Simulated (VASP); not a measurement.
A run of VASP 6.6.1:

Contents of INCAR:

```
SYSTEM = TiAl
PREC = Accurate
ENCUT = 520
EDIFF = 1E-7
ISMEAR = 0
SIGMA = 0.15
LREAL = .FALSE.
LASPH = .TRUE.
NELM = 80
ALGO = Fast
ISIF = 2
LWAVE = .FALSE.
LCHARG = .FALSE.
NBANDS = 14
```

KPOINTS

```
Automatic mesh
0
G
  21 21 12
  0 0 0
```

File POSCAR:

```
TiAl
1.0
    2.7740235071      0.0000000000      0.0000000000
   -1.3870117535      2.4023748278      0.0000000000
    0.0000000000      0.0000000000      4.5280453252
Ti Al
1 1
Direct
    0.0000000000      0.0000000000      0.0000000000
    0.3333333333      0.6666666667      0.5000000000
```

Potentials or basis: VASP PAW LDA potentials, release 64 (Ti_sv, Al).

Run with:

```console
$ cat potpaw_LDA.64/Ti_sv/POTCAR potpaw_LDA.64/Al/POTCAR > POTCAR
$ mpirun -np 1 vasp_std > vasp.out
```

Hardware: 1 thread of Intel(R) Xeon(R) 6975P-C (Granite Rapids) (shared host).

Question: How long does it take, and how much memory?

Answer: Run time: 2.1 min on 1 thread of Intel(R) Xeon(R) 6975P-C (Granite Rapids), with other jobs on the host, peak memory 0.26 GiB. Counts: scf iterations 32, k points 336.
